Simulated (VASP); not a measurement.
Set up this calculation in VASP 6.6.1, as the native input.

```yaml
Task: relaxation of cell and atoms
Functional: PBEsol
Potentials_or_basis: VASP PAW PBE potentials, release 64 (Bi_d, Te)
Cutoff: 600 eV
k_mesh: 12 × 12 × 12
Occupations: gaussian, width 0.1 eV
Spin: no spin polarisation
Target_pressure: 1 GPa
Dipole_correction: no
Further_INCAR_settings: ALGO = Normal; EDIFF = 1e-07; IBRION = 2; EDIFFG = -0.008; NSW = 70; ISIF = 3
```

The structure of BiTe lies in POSCAR:

```
BiTe
1.0
    0.0000000000      3.1867128635      3.1867128635
    3.1867128635      0.0000000000      3.1867128635
    3.1867128635      3.1867128635      0.0000000000
Bi Te
1 1
Direct
    0.0000000000      0.0000000000      0.0000000000
    0.5000000000      0.5000000000      0.5000000000
```

These files were run (other wordings do the same):

INCAR

```
  PREC = Accurate
  ENCUT = 600
  EDIFF = 1E-7
  ISMEAR = 0
  SIGMA = 0.1
  LREAL = F
  LASPH = T
  NELM = 80
  ALGO = Normal
  ISIF = 3
  LWAVE = F
  LCHARG = F
  GGA = PS
  IBRION = 2
  NSW = 70
  EDIFFG = -0.008
  PSTRESS = 10.0
```

KPOINTS

```
regular mesh
0
Gamma
  12 12 12
```

Potentials or basis: VASP PAW PBE potentials, release 64 (Bi_d, Te).

The run is started by

```bash
$ cat potpaw_PBE.64/Bi_d/POTCAR potpaw_PBE.64/Te/POTCAR > POTCAR
$ mpirun -np 1 vasp_std > vasp.out
```

It gave:

| Property | Result |
| --- | --- |
| Relaxed volume | 32.11 Å³/atom |
| Relaxed cell | a = 4.495 Å, b = 4.495 Å, c = 4.495 Å, α = 60.00°, β = 60.00°, γ = 60.00° |
| Space group after relaxing (to 0.1 Å) | Fm-3m (No. 225) |
| Energy change on relaxing (the run minimises the enthalpy) | +1.2 meV/atom |
| Ionic steps | 3 |
| Pressure after relaxing | 1.0 GPa |
| Band gap on the k mesh | zero (an odd number of electrons rules out a gap without spin polarisation) |

Caveat: the cell is relaxed towards a set pressure, so the run minimises the enthalpy, not the energy; the PAW data sets were made with another functional, which shifts forces and pressure a little; spin-orbit coupling is left out, which moves the levels of the heavy elements; an odd number of electrons without spin polarisation forces a metal; a magnetic or distorted state may lie lower.

Wall time 84 s on 1 thread of Intel(R) Xeon(R) 6975P-C (Granite Rapids) (shared host), peak memory 0.26 GiB.
